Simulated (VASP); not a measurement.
**Ni: single point with PBE**

The system is Ni.

```
CELL_PARAMETERS angstrom
-1.40092 1.40092 1.40092
1.40092 -1.40092 1.40092
1.40092 1.40092 -1.40092
ATOMIC_POSITIONS crystal
Ni 0.00000 0.00000 0.00000
```

This isn't the form of Ni at room conditions, which is fcc.

| Quantity | Value |
| --- | --- |
| Program | VASP 6.6.1 |
| Task | single point |
| Functional | PBE |
| Potentials or basis | VASP PAW PBE potentials, release 64 (Ni) |
| Cutoff | 520 eV |
| k mesh | 18 × 18 × 18 |
| Occupations | fermi-dirac, width 0.01 eV |
| Spin | collinear spin, ferromagnetic start |
| Starting moments | [1.5] μB |
| Dipole correction | no |
| Further INCAR settings | ALGO = Normal; EDIFF = 1e-06; NBANDS = 15 |

```json
{
  "Pressure": "-0.2 GPa",
  "Net moment": "0.57 μB per cell",
  "Site moments": "Ni +0.57 μB",
  "Valence electrons inside the program's atomic spheres": "Ni 9.30"
}
```

Levels at points of the mesh, in eV from the Fermi level:
Spin up:
```tsv
k point	band 2	band 3	band 4	band 5	band 6	band 7	band 8	band 9
(0.00, 0.00, 0.00)	-2.27	-2.27	-2.27	-0.86	-0.86	26.35	26.35	26.35
(0.50, 0.00, 0.00)	-3.16	-0.95	-0.71	-0.07	0.30	6.40	19.02	19.89
(0.50, 0.50, 0.50)	-4.10	-0.28	-0.28	-0.28	9.72	9.72	9.72	15.57
```
Spin down:
```csv
k point,band 3,band 4,band 5,band 6,band 7,band 8
"(0.00, 0.00, 0.00)",-1.57,-1.57,-0.38,-0.38,26.25,26.25
"(0.50, 0.00, 0.00)",-0.38,-0.22,0.26,0.72,6.76,18.95
"(0.50, 0.50, 0.50)",0.50,0.50,0.50,9.76,9.76,9.76
```

Wall time 44 s on 1 thread of AMD EPYC 7R13 Processor (Zen 3), on a shared host, peak memory 0.13 GiB.
